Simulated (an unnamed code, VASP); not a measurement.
# Two plane-wave programs on ZrS2

```
Zr S
1.0
     3.60100    0.00000    0.00000
    -1.80050    3.11856    0.00000
     0.00000    0.00000   32.00000
Zr S
1 2
Direct
  0.00000 0.00000 0.50000
  0.33333 0.66667 0.54817
  0.33333 0.66667 0.45183
```

Alike in both runs: task single point; functional PBE; dispersion D3(BJ); k mesh 9 × 9 × 1; occupations gaussian, width 0.02 eV; no spin polarisation.

|  | VASP | unnamed code |
| --- | --- | --- |
| version | VASP 6.6.1 | unnamed code |
| potentials or method | VASP PAW PBE potentials, release 64 (Zr_sv, S), cutoff 400 eV | scalar-relativistic, plane waves, PAW |
| valence electrons in the cell | 24 | 24 |

|  | VASP | unnamed code | unnamed code less VASP |
| --- | --- | --- | --- |
| gap on the k mesh at the Fermi level (eV) | 0.97 | 0.96 | -0.009 |
| least direct gap on the mesh (eV) | 1.18 | 1.17 | -0.013 |
| rms of the force components (eV/Å) | 0.133 | 0.133 | -0.0001 |

Atom by atom the forces differ by 0.000 eV/Å (rms over components).

Time and hardware:

|  | VASP | unnamed code |
| --- | --- | --- |
| wall time | not given | 6.8 s |
| run on | 1 core | 1 thread |
| processor | Intel Xeon 6975P-C (Granite Rapids) | AMD EPYC 7R43 (Zen 3) |
| launch command | `mpirun -np 1 vasp_std > vasp.out` | `dft run input.yaml --threads 1 --pin off --max-ram 3072MiB --backend cpu --events-out ev --progress --plain --runs-dir out` |

Each run was timed once on a shared host, so it is rough. A run may also have computed things that aren't shown. The unnamed code was a development build. These times show the scale of the cost.
